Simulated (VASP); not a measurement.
Here is a VASP 6.6.1 calculation.

The input POSCAR:

```
AlN
1.0
    3.1600000000      0.0000000000      0.0000000000
   -1.5800000000      2.7366402759      0.0000000000
    0.0000000000      0.0000000000     28.0000000000
Al N
1 1
Direct
    0.3333333333      0.6666666667      0.5051071429
    0.6666666667      0.3333333333      0.4948928571
```

Contents of INCAR.step1:

```
SYSTEM = AlN
PREC     = Accurate       ! precision mode
ENCUT    = 580            ! plane-wave cutoff, eV
ISMEAR   = 0              ! smearing method
SIGMA    = 0.02           ! smearing width, eV
LREAL    = .FALSE.        ! projectors in reciprocal space
LASPH    = .TRUE.         ! aspherical terms in the spheres
NELM     = 120            ! most SCF steps
LDIPOL   = .TRUE.       
IDIPOL   = 3            
DIPOL    = 0.5 0.5 0.500
NBANDS   = 11             ! bands
GGA      = PE             ! functional
ALGO     = Normal         ! electronic algorithm
EDIFF    = 1E-5           ! SCF threshold, eV
LWAVE    = .TRUE.         ! write WAVECAR
LCHARG   = .FALSE.        ! write CHGCAR
GGA_COMPAT= .FALSE.      
NELMDL   = -8
```

INCAR.step2

```
SYSTEM = AlN
PREC     = Accurate       ! precision mode
ENCUT    = 580            ! plane-wave cutoff, eV
EDIFF    = 1E-6           ! SCF threshold, eV
ISMEAR   = 0              ! smearing method
SIGMA    = 0.02           ! smearing width, eV
LREAL    = .FALSE.        ! projectors in reciprocal space
LASPH    = .TRUE.         ! aspherical terms in the spheres
NELM     = 120            ! most SCF steps
ALGO     = Normal         ! electronic algorithm
ISIF     = 2              ! what is computed and relaxed
LWAVE    = .FALSE.        ! write WAVECAR
LCHARG   = .FALSE.        ! write CHGCAR
LDIPOL   = .TRUE.       
IDIPOL   = 3            
DIPOL    = 0.5 0.5 0.500
METAGGA  = R2SCAN         ! meta-GGA
LMIXTAU  = .TRUE.       
NBANDS   = 11             ! bands
ISTART   = 1            
GGA_COMPAT= .FALSE.
```

KPOINTS

```
regular mesh
0
G
  9 9 1
  0 0 0
```

Potentials or basis: VASP PAW PBE potentials, release 64 (Al, N).

Launch:

```console
$ cat potpaw_PBE.64/Al/POTCAR potpaw_PBE.64/N/POTCAR > POTCAR
$ cp INCAR.step1 INCAR
$ mpirun -np 1 vasp_std > vasp.out
$ cp INCAR.step2 INCAR
$ mpirun -np 1 vasp_std > vasp.out
```

Question: What does it give for the largest force?

Answer: 1.958 eV/Å.

Question: Estimate the band gap on the k mesh.

Answer: 2.71 eV (least direct gap 3.28 eV).

Forces on the atoms (eV/Å):
```
Al   0.000  0.000 -1.958
N    0.000  0.000  1.958
```

Caveat: the PAW data sets were made with another functional, which shifts forces and pressure a little.

Run time: the r2SCAN single point behind this (2 atoms in its input) took 2.8 min on one MPI rank of Intel Xeon 6975P-C (Granite Rapids). The host was shared with other jobs.
